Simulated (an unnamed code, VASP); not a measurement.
PtS2 in VASP and in the unnamed code

```
S Pt
1.0
     3.54198    0.00000    0.00000
    -1.77099    3.06744    0.00000
     0.00000    0.00000   20.48323
S Pt
2 1
Direct
  0.66667 0.33333 0.43938
  0.33333 0.66667 0.56062
  0.00000 0.00000 0.50000
```

Alike in both runs: functional PBE; dispersion D3(BJ); k mesh 9 × 9 × 1; occupations gaussian, width 0.05 eV; no spin polarisation.

The unnamed code relaxed the structure, and its values are those at the end. VASP's run is a single point on that final structure, the one shown.

```csv
,VASP,unnamed code
version,VASP 6.6.1,unnamed code
potentials or method,"VASP PAW PBE potentials, release 64 (S, Pt)","scalar-relativistic, plane waves, PAW"
plane-wave cutoff (eV),520,420
valence electrons in the cell,22,30
```

|  | VASP | unnamed code | unnamed code less VASP |
| --- | --- | --- | --- |
| gap on the k mesh at the Fermi level (eV) | 1.84 | 1.84 | -0.002 |
| rms of the force components (eV/Å) | 0.019 | 0.001 | -0.0184 |

VASP's potentials hold 22 valence electrons a cell and the unnamed code's 30, so a difference there can come from the potentials and not from the codes.

Spin-orbit coupling is off throughout.

Cost of the runs:

|  | VASP | unnamed code |
| --- | --- | --- |
| wall time | not given | 9.6 s |
| run on | 1 core | 1 thread |
| processor | Intel Xeon 6975P-C (Granite Rapids) | AMD EPYC 7R43 (Zen 3) |
| launch command | `mpirun -np 1 vasp_std > vasp.out` | `dft run input.yaml --threads 1 --pin off --max-ram 2211MiB --backend cpu --events-out ev --progress --plain --runs-dir out` |

Each time is that of a single run on a host shared with other jobs, which can slow it. The unnamed code's time covers its whole relaxation, of 2 steps. The unnamed code was a development build. These times show the scale of the cost.
